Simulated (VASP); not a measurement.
# LaAl2Cl (P6/mmm) in VASP: a series of runs

The runs below take LaAl2Cl through single point, relaxation of cell and atoms, with PBE.

Program: VASP 6.6.1. These are calculated values, not measurements. Logs are shortened: lines on timing, memory, paths and dates and some standing lists are left out, and cuts for length are marked.

## Step 1: The cell of the first run

The structure is hexagonal, space group P6/mmm (No. 191). The conventional cell has a = 4.807 Å, b = 4.807 Å, c = 5.393 Å, α = 90.00°, β = 90.00°, γ = 120.00°. La (site symmetry 6/mmm) has 2 Cl at 2.70 Å within 3.6 Å. Within 3.7 Å of Al (site symmetry -6m2) lie 3 Al at 2.78 Å and 3 Cl at 2.78 Å. Within 3.6 Å of Cl (site symmetry 6/mmm) lie 2 La at 2.70 Å and 6 Al at 2.78 Å.

The cell was generated, and may not be a known phase.

## Step 2: Single point, PBE

INCAR

```
SYSTEM = LaAl2Cl
PREC     = Accurate       ! precision mode
ENCUT    = 500            ! plane-wave cutoff, eV
EDIFF    = 1E-6           ! SCF threshold, eV
ISMEAR   = 0              ! smearing method
SIGMA    = 0.1            ! smearing width, eV
LREAL    = .False.        ! projectors in reciprocal space
LASPH    = .True.         ! aspherical terms in the spheres
NELM     = 200            ! most SCF steps
ALGO     = Normal         ! electronic algorithm
ISIF     = 2              ! what is computed and relaxed
LWAVE    = .False.        ! write WAVECAR
LCHARG   = .False.        ! write CHGCAR
GGA      = PE             ! functional
NBANDS   = 20             ! bands
GGA_COMPAT= .False.      
LMAXMIX  = 6              ! l up to which the mixer works
```

KPOINTS

```
Automatic mesh
0
Gamma
  6 6 4
  0 0 0
```

POSCAR

```
LaAl2Cl
1.0
    4.8068870071      0.0000000030      0.0000000000
   -2.4034435062      4.1628862598      0.0000000000
    0.0000000000      0.0000000000      5.3928159165
La Al Cl
1 2 1
Direct
    0.0000000000      0.0000000000      0.0000000000
    0.3333333333      0.6666666667      0.5000000000
    0.6666666667      0.3333333333      0.5000000000
    0.0000000000      0.0000000000      0.5000000000
```

Potentials or basis: VASP PAW PBE potentials, release 64 (La, Al, Cl).

On the command line:

```bash
cat potpaw_PBE.64/La/POTCAR potpaw_PBE.64/Al/POTCAR potpaw_PBE.64/Cl/POTCAR > POTCAR
mpirun -np 1 vasp_std > vasp.out
```

OUTCAR:

```text
SYSTEM = LaAl2Cl
   PREC = Accurate
   ENCUT = 500
   EDIFF = 1E-6
   ISMEAR = 0
   LREAL = .False.
   LASPH = .True.
   NELM = 200
   ISIF = 2
   GGA = PE

 ion  position               nearest neighbor table
   1  0.000  0.000  0.000-   4 2.70   4 2.70
   2  0.333  0.667  0.500-   3 2.78   4 2.78   3 2.78   4 2.78   4 2.78   3 2.78
   3  0.667  0.333  0.500-   2 2.78   4 2.78   2 2.78   4 2.78   4 2.78   2 2.78
   4  0.000  0.000  0.500-   1 2.70   1 2.70   3 2.78   2 2.78   3 2.78   2 2.78   3 2.78   2 2.78

  LATTYP: Found a hexagonal cell.
 ALAT       =     4.8068870071
 C/A-ratio  =     1.1218936306

  Lattice vectors:

 A1 = (   4.8068870071,   0.0000000030,   0.0000000000)
 A2 = (  -2.4034435062,   4.1628862598,   0.0000000000)
 A3 = (   0.0000000000,   0.0000000000,   5.3928159165)

Analysis of symmetry for initial positions (statically):
=====================================================================
 Subroutine PRICEL returns:
 Original cell was already a primitive cell.

 Routine SETGRP: Setting up the symmetry group for a
 hexagonal supercell.

 Subroutine GETGRP returns: Found 24 space group operations
 (whereof 24 operations were pure point group operations)
 out of a pool of 24 trial point group operations.

The static configuration has the point symmetry D_6h.

Analysis of symmetry for dynamics (positions and initial velocities):
=====================================================================
 Subroutine PRICEL returns:
 Original cell was already a primitive cell.

 Routine SETGRP: Setting up the symmetry group for a
 hexagonal supercell.

 Subroutine GETGRP returns: Found 24 space group operations
 (whereof 24 operations were pure point group operations)
 out of a pool of 24 trial point group operations.

The dynamic configuration has the point symmetry D_6h.

 Subroutine INISYM returns: Found 24 space group operations
 (whereof 24 operations are pure point group operations),
 and found     1 'primitive' translations

----------------------------------------------------------------------------------------

                                     Primitive cell

  volume of cell :     107.9131

  direct lattice vectors                    reciprocal lattice vectors
     4.806887007  0.000000003  0.000000000     0.208034846  0.120108975  0.000000000
    -2.403443506  4.162886260  0.000000000    -0.000000000  0.240217949  0.000000000
     0.000000000  0.000000000  5.392815917     0.000000000  0.000000000  0.185431881

  length of vectors
     4.806887007  4.806887007  5.392815917     0.240217949  0.240217949  0.185431881

  position of ions in fractional coordinates (direct lattice)
     0.000000000  0.000000000  0.000000000
     0.333333333  0.666666667  0.500000000
     0.666666667  0.333333333  0.500000000
     0.000000000  0.000000000  0.500000000

  ion indices of the primitive-cell ions
   primitive index   ion index
                 1           1
                 2           2
                 3           3
                 4           4

----------------------------------------------------------------------------------------

 KPOINTS: Automatic mesh

Automatic generation of k-mesh.
 Grid dimensions read from file:
 generate k-points for:    6    6    4

 Generating k-lattice:

  Cartesian coordinates                     Fractional coordinates (reciprocal lattice)
     0.034672474  0.020018162  0.000000000     0.166666667  0.000000000  0.000000000
    -0.000000000  0.040036325  0.000000000     0.000000000  0.166666667  0.000000000
     0.000000000  0.000000000  0.046357970     0.000000000  0.000000000  0.250000000

  Length of vectors
     0.040036325  0.040036325  0.046357970

  Shift w.r.t. Gamma in fractional coordinates (k-lattice)
     0.000000000  0.000000000  0.000000000

 Subroutine IBZKPT returns following result:
 ===========================================

 Found     21 irreducible k-points:

 Following reciprocal coordinates:
            Coordinates               Weight
  0.000000  0.000000  0.000000      1.000000
  0.166667  0.000000  0.000000      6.000000
  0.333333  0.000000  0.000000      6.000000
  0.500000  0.000000  0.000000      3.000000
  0.166667  0.166667  0.000000      6.000000
  0.333333  0.166667  0.000000     12.000000
[... 13 lines left out ...]
  0.333333  0.166667  0.500000     12.000000
  0.333333  0.333333  0.500000      2.000000
   k-points           NKPTS =     21   k-points in BZ     NKDIM =     21   number of bands    NBANDS=     20
   number of dos      NEDOS =    301   number of ions     NIONS =      4
   total plane-waves  NPLWV =  51840
   dimension x,y,z NGX =    36 NGY =   36 NGZ =   40
   dimension x,y,z NGXF=    72 NGYF=   72 NGZF=   80
   ions per type =               1   2   1
   NGX,Y,Z   is equivalent  to a cutoff of  12.45, 12.45, 12.33 a.u.
   NGXF,Y,Z  is equivalent  to a cutoff of  24.90, 24.90, 24.66 a.u.
 SYSTEM =  LaAl2Cl
   PREC   = accura    normal or accurate (medium, high low for compatibility)
   ISTART =      0    job   : 0-new  1-cont  2-samecut
   ICHARG =      2    charge: 1-file 2-atom 10-const
   ISPIN  =      1    spin polarized calculation?
   LNONCOLLINEAR =      F non collinear calculations
   LSORBIT =      F    spin-orbit coupling
   LASPH  =      T    aspherical Exc in radial PAW
   ENCUT  =  500.0 eV  36.75 Ry    6.06 a.u.   8.76  8.76  9.83*2*pi/ulx,y,z
   NELM   =    200;   NELMIN=  2; NELMDL= -5     # of ELM steps
   EDIFF  = 0.1E-05   stopping-criterion for ELM
   LREAL  =      F    real-space projection
   EDIFFG = 0.1E-04   stopping-criterion for IOM
   NSW    =      0    number of steps for IOM
   IBRION =     -1    ionic relax: 0-MD 1-quasi-New 2-CG
   NFREE  =      0    steps in history (QN), initial steepest desc. (CG)
   ISIF   =      2    stress and relaxation
   ISYM   =      2    0-nonsym 1-usesym 2-fastsym
   POTIM  = 0.5000    time-step for ionic-motion
   TEBEG  =    0.0;   TEEND  =   0.0 temperature during run
   PSTRESS=    0.0 pullay stress
   NELECT =      24.0000    total number of electrons
   NUPDOWN=      -1.0000    fix difference up-down
   EMIN   =  10.00;   EMAX   =-10.00  energy-range for DOS
   EFERMI =   0.00;   METHOD = LEGACY
   ISMEAR =     0;   SIGMA  =   0.10  broadening in eV -4-tet -1-fermi 0-gaus
   EFERMI_NEDOS =   21; number of points for ismear=-14 and -15
   IALGO  =     38    algorithm
   IMIX   =      4    mixing-type and parameters
     AMIX     =   0.40;   BMIX     =  1.00
     AMIX_MAG =   1.60;   BMIX_MAG =  1.00
  volume/ion in A,a.u.               =      26.98       182.06
  Fermi-wavevector in a.u.,A,eV,Ry     =   0.991868  1.874359 13.385441  0.983802
  Thomas-Fermi vector in A             =   2.123640
   LORBIT       =      0    0 simple, 1 ext, 2 COOP (PROOUT), +10 PAW based schemes
   GGA     = PE    functional components
   LHFCALC =     F    Hartree Fock is set to
   AEXX    =    0.0000 exact exchange contribution
   IVDW    =     0    specifies the selected vdW correction
   LEPSILON=     F    determine dielectric tensor
   LRPA    =     F    only Hartree local field effects (RPA)
 non-spin polarized calculation
 Gauss-broadening in eV      SIGMA  =   0.10
  energy-cutoff  :      500.00
  volume of cell :      107.91
 maximum number of plane-waves:      2768
 NGX is ok and might be reduce to    36

 number of electron      23.9999998 magnetization

 Free energy of the ion-electron system (eV)
  ---------------------------------------------------
  ext. energy  EPLUGINS =         0.00000000
  ---------------------------------------------------
  free energy    TOTEN  =       -14.76947802 eV

  energy without entropy =      -14.76094709  energy(sigma->0) =      -14.76521256

 E-fermi :   5.9754     XC(G=0):  -9.0323

 val. band max:        5.9700412734   @ k =   0.0000   0.0000   0.0000
 cond. band min:       6.0433021320   @ k =   0.1667   0.1667   0.5000
 fundamental gap:      0.0732608586
 Fermi energy:         5.9754490725

 k-point     1 :       0.0000    0.0000    0.0000
  band No.  band energies     occupation
      1     -27.6705      2.00000
      2     -12.1898      2.00000
      3     -11.7693      2.00000
      4     -11.2283      2.00000
      5     -11.2283      2.00000
      6      -0.6927      2.00000
[... 12 lines left out ...]
     19       7.2513      0.00000
     20       7.3163      0.00000

 k-point     2 :       0.1667    0.0000    0.0000
  band No.  band energies     occupation
      1     -27.6694      2.00000
      2     -12.1700      2.00000
      3     -11.7655      2.00000
      4     -11.2524      2.00000
      5     -11.2341      2.00000
      6      -1.5039      2.00000
[... 12 lines left out ...]
     19       7.2382      0.00000
     20       7.3157      0.00000

 k-point     3 :       0.3333    0.0000    0.0000
  band No.  band energies     occupation
      1     -27.6671      2.00000
      2     -12.1296      2.00000
      3     -11.7578      2.00000
      4     -11.3004      2.00000
      5     -11.2457      2.00000
      6      -2.1550      2.00000
[... 12 lines left out ...]
     19       7.3048      0.00000
     20       7.3156      0.00000

 k-point     4 :       0.5000    0.0000    0.0000
  band No.  band energies     occupation
      1     -27.6659      2.00000
      2     -12.1089      2.00000
      3     -11.7539      2.00000
      4     -11.3244      2.00000
      5     -11.2515      2.00000
      6      -2.3837      2.00000
[... 360 lines left out ...]
 k-point    20 :       0.3333    0.1667    0.5000
  band No.  band energies     occupation
      1     -27.6615      2.00000
      2     -13.3181      2.00000
      3     -11.3001      2.00000
      4     -11.2544      2.00000
      5      -9.9299      2.00000
      6      -2.4179      2.00000
[... 12 lines left out ...]
     19       7.2436      0.00000
     20       7.2978      0.00000

 k-point    21 :       0.3333    0.3333    0.5000
  band No.  band energies     occupation
      1     -27.6609      2.00000
      2     -13.3111      2.00000
      3     -11.2844      2.00000
      4     -11.2844      2.00000
      5      -9.9257      2.00000
      6      -2.1259      2.00000
[... 12 lines left out ...]
     19       7.2144      0.00000
     20       7.3171      0.00000

------------------------ aborting loop because EDIFF is reached ----------------------------------------

  FORCE on cell =-STRESS in cart. coord.  units (eV):
  Direction    XX          YY          ZZ          XY          YZ          ZX
  --------------------------------------------------------------------------------------
  -------------------------------------------------------------------------------------
  Total        0.1216758      0.1216758     -0.0054570     -0.0000000      0.0000000     -0.0000000
  in kB        1.8065114      1.8065114     -0.0810190     -0.0000000      0.0000000     -0.0000000
  external PRESSURE =       1.1773346 kB  Pullay stress =       0.0000000 kB

 VOLUME and BASIS-vectors are now :
 -----------------------------------------------------------------------------
  energy-cutoff  :      500.00
  volume of cell :      107.91
      direct lattice vectors                 reciprocal lattice vectors
     4.806887007  0.000000003  0.000000000     0.208034846  0.120108975  0.000000000
    -2.403443506  4.162886260  0.000000000    -0.000000000  0.240217949  0.000000000
     0.000000000  0.000000000  5.392815917     0.000000000  0.000000000  0.185431881

 POSITION                                       TOTAL-FORCE (eV/Angst)
 -----------------------------------------------------------------------------------
      0.00000      0.00000      0.00000         0.000000      0.000000      0.000000
     -0.00000      2.77526      2.69641        -0.000000      0.000000      0.000000
      2.40344      1.38763      2.69641         0.000000     -0.000000      0.000000
      0.00000      0.00000      2.69641        -0.000000      0.000000      0.000000
 -----------------------------------------------------------------------------------
    total drift:                                0.000000     -0.000000     -0.000000

  FREE ENERGIE OF THE ION-ELECTRON SYSTEM (eV)
  ---------------------------------------------------
  free  energy   TOTEN  =       -14.7694780199 eV

  energy  without entropy=      -14.7609470907  energy(sigma->0) =      -14.76521256
```

It took 24 s on 1 thread of Intel Xeon 8481C, shared host; peak memory 0.25 GiB.

Results:

```
Free energy            : -14.7695 eV
Pressure               : 0.1 GPa
Band gap on the k mesh : zero (bands 12 and 13 overlap by 1.49 eV)
```

Levels at points of the mesh, in eV from the Fermi level:
| k point | band 8 | band 9 | band 10 | band 11 | band 12 | band 13 | band 14 | band 15 | band 16 | band 17 |
| --- | --- | --- | --- | --- | --- | --- | --- | --- | --- | --- |
| (0.00, 0.00, 0.00) | -6.22 | -5.51 | -1.32 | -1.32 | -0.58 | -0.01 | 0.20 | 0.99 | 0.99 | 1.13 |
| (0.50, 0.00, 0.00) | -5.39 | -4.31 | -1.97 | -1.64 | 0.49 | 0.69 | 0.87 | 0.94 | 1.22 | 1.22 |
| (0.00, 0.00, 0.50) | -6.85 | -5.93 | -2.67 | -0.98 | -0.98 | 0.74 | 0.96 | 0.96 | 0.99 | 1.08 |
| (0.50, 0.00, 0.50) | -7.18 | -3.99 | -1.65 | -1.16 | -1.15 | 1.03 | 1.05 | 1.06 | 1.13 | 1.18 |

Caveat: spin-orbit coupling is left out, which moves the levels of the heavy elements.

## Step 3: Relaxation of cell and atoms, PBE

This run uses another cell than the first one, of 21.94 Å³/atom.

INCAR

```
SYSTEM = LaAl2Cl
ALGO = Normal ; EDIFF = 1E-7
EDIFFG = -0.04 ; ENCUT = 500
GGA = PE ; GGA_COMPAT = .False.
IBRION = 2 ; ISIF = 3
ISMEAR = 0 ; LASPH = .True.
LCHARG = .False. ; LMAXMIX = 6
LREAL = .False. ; LWAVE = .False.
NELM = 200 ; NELMIN = 4
NSW = 90 ; PREC = Accurate
SIGMA = 0.1
```

KPOINTS

```
k-points
0
Gamma
  6 6 4
  0 0 0
```

POSCAR

```
LaAl2Cl
1.0
    4.6012218500      0.0000000000      0.0000000000
   -2.3006109300      3.9847750100      0.0000000000
    0.0000000000      0.0000000000      4.7866015400
La Al Cl
1 2 1
Direct
    0.0000000000      0.0000000000      0.0000000000
    0.3333333300      0.6666666700      0.5000000000
    0.6666666700      0.3333333300      0.5000000000
    0.0000000000      0.0000000000      0.5000000000
```

Potentials or basis: VASP PAW PBE potentials, release 64 (La, Al, Cl).

On the command line:

```bash
cat potpaw_PBE.64/La/POTCAR potpaw_PBE.64/Al/POTCAR potpaw_PBE.64/Cl/POTCAR > POTCAR
mpirun -np 1 vasp_std > vasp.out
```

Run time: 4.2 min. Hardware: 1 thread of Intel Xeon 8481C, shared host; peak memory 0.24 GiB.

It converged, with:

```yaml
Free_energy: -14.7640 eV
Relaxed_volume: 27.05 Å³/atom
Relaxed_cell: a = 4.815 Å, b = 4.815 Å, c = 5.390 Å, α = 90.00°, β = 90.00°, γ = 120.00°
Space_group_after_relaxing_to_0.1_Å: P6/mmm (No. 191)
Energy_gained_by_relaxing: 329.4 meV/atom
Ionic_steps: 7
Pressure_after_relaxing: 0.0 GPa
Band_gap_on_the_k_mesh: zero (bands 12 and 13 overlap by 1.49 eV)
```

The path:
```csv
step,energy change (eV),largest force (eV/Å),pressure (GPa),volume (Å³)
1,0.0000,0.0000,18.37,87.76
2,-0.7681,0.0000,-4.01,122.33
3,-1.2844,0.0000,1.02,105.05
4,-1.2850,0.0000,1.21,104.69
5,-1.2849,0.0000,1.40,104.34
6,-1.3168,0.0000,0.21,107.59
7,-1.3175,0.0000,0.02,108.21
```

Final structure:
```xyz
4
Lattice="4.8150 0.0000 0.0000 -2.4075 4.1699 0.0000 0.0000 0.0000 5.3896" Properties=species:S:1:pos:R:3 pbc="T T T"
La    0.0000    0.0000    5.3896
Al    0.0000    2.7799    2.6948
Al    2.4075    1.3900    2.6948
Cl    0.0000    0.0000    2.6948
```

Levels at points of the mesh, in eV from the Fermi level:
```tsv
k point	band 10	band 11	band 12	band 13	band 14	band 15
(0.00, 0.00, 0.00)	-1.31	-1.31	-0.57	0.01	0.18	1.13
(0.50, 0.00, 0.00)	-1.98	-1.63	0.50	0.70	0.86	0.95
(0.00, 0.00, 0.50)	-2.67	-0.97	-0.97	0.72	0.96	0.99
(0.50, 0.00, 0.50)	-1.66	-1.15	-1.14	1.04	1.06	1.06
```

Caveat: the volume moved by over 15 % at a fixed basis, so the end points are rough; spin-orbit coupling is left out, which moves the levels of the heavy elements.

[end of part 1 of 2]

The gap in the log of VASP goes by the Fermi energy; the results here count the filled bands.